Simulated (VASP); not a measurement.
A run of VASP 6.6.1:

File INCAR:

```
SYSTEM = MgSe
PREC = Accurate
ENCUT = 600
EDIFF = 1E-6
ISMEAR = 0
SIGMA = 0.1
LREAL = .False.
LASPH = .True.
NELM = 120
ALGO = Normal
ISIF = 2
LWAVE = .False.
LCHARG = .False.
NBANDS = 11
GGA_COMPAT = .False.
```

Contents of KPOINTS:

```
regular mesh
0
Gamma
  6 6 6
  0 0 0
```

POSCAR

```
MgSe
1.0
    0.0000000000      2.9750000000      2.9750000000
    2.9750000000      0.0000000000      2.9750000000
    2.9750000000      2.9750000000      0.0000000000
Mg Se
1 1
Direct
    0.0000000000      0.0000000000      0.0000000000
    0.2500000000      0.2500000000      0.2500000000
```

Potentials or basis: VASP PAW LDA potentials, release 64 (Mg, Se).

The run is started by

```console
$ cat potpaw_LDA.64/Mg/POTCAR potpaw_LDA.64/Se/POTCAR > POTCAR
$ mpirun -np 1 vasp_std > vasp.out
```

Hardware: 1 thread of Intel(R) Xeon(R) Platinum 8259CL CPU @ 2.50GHz (Skylake/Cascade Lake), with other jobs on the host.

Task: How long does it take, and how much memory?

Result: It took 18 s on 1 thread of Intel(R) Xeon(R) Platinum 8259CL CPU @ 2.50GHz (Skylake/Cascade Lake), on a shared host, peak memory 0.17 GiB. Counts: scf iterations 12, k points 16.
